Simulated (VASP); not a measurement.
Wanted: the native input for a VASP 6.6.1 run.

```yaml
Task: single point
Functional: PBE
Dispersion: D3(BJ)
Potentials_or_basis: VASP PAW PBE potentials, release 64 (In_d, As)
Cutoff: 400 eV
k_mesh: 6 × 6 × 1
Occupations: gaussian, width 0.05 eV
Spin: no spin polarisation
Dipole_correction: yes
Further_INCAR_settings: ALGO = Normal; EDIFF = 1e-06; NBANDS = 26; NELMDL = -8
```

The structure of InAs lies in POSCAR:

```
InAs
1.0
    4.3353559979      0.0000000000      0.0000000000
   -2.1676779990      3.7545284287      0.0000000000
    0.0000000000      0.0000000000     18.8390615430
In As
2 2
Direct
    0.3333333333      0.6666666667      0.2744048986
    0.1111111111      0.8888888889      0.5350086850
    0.6666666667      0.3333333333      0.2388654015
    0.4444444444      0.5555555556      0.4994691880
```

This cell differs from its parent crystal: layers slid over each other.

These files were run (other wordings do the same):

INCAR

```
PREC = Accurate ; ENCUT = 400
EDIFF = 1E-6 ; ISMEAR = 0
SIGMA = 0.05 ; LREAL = F
LASPH = T ; NELM = 120
ALGO = Normal ; ISIF = 2
LWAVE = F ; LCHARG = F
LDIPOL = T ; IDIPOL = 3
DIPOL = 0.5 0.5 0.387 ; GGA = PE
IVDW = 12 ; NBANDS = 26
GGA_COMPAT = F ; NELMDL = -8
```

KPOINTS

```
Automatic mesh
0
Gamma
  6 6 1
```

Potentials or basis: VASP PAW PBE potentials, release 64 (In_d, As).

Run with:

```console
$ cat potpaw_PBE.64/In_d/POTCAR potpaw_PBE.64/As/POTCAR > POTCAR
$ mpirun -np 1 vasp_std > vasp.out
```

It gave:

* Largest force: 0.175 eV/Å
* Band gap on the k mesh: 0.07 eV
* Dispersion energy per atom: -0.170 eV

Caveat: the cell differs from its parent crystal (layers slid over each other); semilocal functionals underestimate gaps, and a narrow one can read as zero; spin-orbit coupling is left out, which moves the levels of the heavy elements.

It took 2.4 min on 1 thread of Intel Xeon 8481C, with other jobs on the host, peak memory 0.34 GiB.
